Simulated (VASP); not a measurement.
GaSi2S2:

```
Ga Si S
1.0
     4.16644    0.00000    0.00000
    -2.08322    3.60824    0.00000
     0.00000    0.00000    7.86594
Ga Si S
1 2 2
Direct
  0.00000 0.00000 0.00000
  0.33333 0.66667 0.88701
  0.33333 0.66667 0.11299
  0.66667 0.33333 0.78855
  0.66667 0.33333 0.21145
```

The cell was generated, and may not be a known phase.

- Program: VASP 6.6.1
- Task: relaxation of cell and atoms
- Functional: PBE
- Potentials or basis: VASP PAW PBE potentials, release 64 (Ga_d, Si, S)
- Cutoff: 500 eV
- k mesh: 5 × 5 × 2
- Occupations: gaussian, width 0.2 eV
- Spin: no spin polarisation

At the start: pressure 12.6 GPa; volume 23.65 Å³/atom.

How do energy, volume and symmetry change on relaxing?

Over 11 steps the energy falls by 657.8 meV/atom and the volume is 25.18 Å³/atom (+6.5 %); space group P-6m2 (No. 187, to 0.1 Å) before and after.

The path:
| step | energy change (eV) | largest force (eV/Å) | pressure (GPa) | volume (Å³) |
| --- | --- | --- | --- | --- |
| 1 | 0.0000 | 15.7005 | 12.64 | 118.25 |
| 2 | -2.1778 | 0.5337 | 0.84 | 149.25 |
| 3 | -2.2404 | 0.5314 | 0.85 | 147.89 |
| 4 | -2.2971 | 0.5179 | 0.87 | 146.62 |
| 5 | -3.0096 | 0.5229 | 0.84 | 132.63 |
| 6 | -3.2751 | 0.2953 | 0.38 | 125.49 |
| 7 | -3.1771 | 1.2594 | 1.82 | 121.88 |
| 8 | -3.2820 | 0.1890 | 0.49 | 124.92 |
| 9 | -3.2842 | 0.1626 | 0.65 | 124.34 |
| 10 | -3.2843 | 0.1549 | 0.61 | 124.46 |
| 11 | -3.2890 | 0.0786 | 0.04 | 125.92 |

Final structure:
```cif
data_structure
_symmetry_space_group_name_H-M 'P 1'
_symmetry_Int_Tables_number 1
_cell_length_a 4.1736
_cell_length_b 4.1736
_cell_length_c 8.3475
_cell_angle_alpha 90.000
_cell_angle_beta 90.000
_cell_angle_gamma 120.000
_cell_volume 125.92
loop_
_atom_site_label
_atom_site_type_symbol
_atom_site_fract_x
_atom_site_fract_y
_atom_site_fract_z
_atom_site_occupancy
Ga1 Ga 0.00000 0.00000 0.00000 1
Si1 Si 0.33333 0.66667 0.85409 1
Si2 Si 0.33333 0.66667 0.14591 1
S1 S 0.66667 0.33333 0.78597 1
S2 S 0.66667 0.33333 0.21403 1
```

Caveat: the k points lie up to 0.38 Å⁻¹ apart in the final cell, too coarse for converged energies and pressures of a metal; this functional lacks dispersion, which binds layers or chains, so the pressure and a relaxed spacing across them are unreliable; an odd number of electrons without spin polarisation forces a metal; a magnetic or distorted state may lie lower; the relaxation stopped at a loose force limit of 0.08 eV/Å, so its end isn't a converged minimum.

The PBE cell relaxation behind this (5 atoms in its input) took 4.6 min of wall time on one MPI rank of Intel Xeon 8481C. Command: `mpirun -np 1 vasp_std > vasp.out`. The host was shared with other jobs.
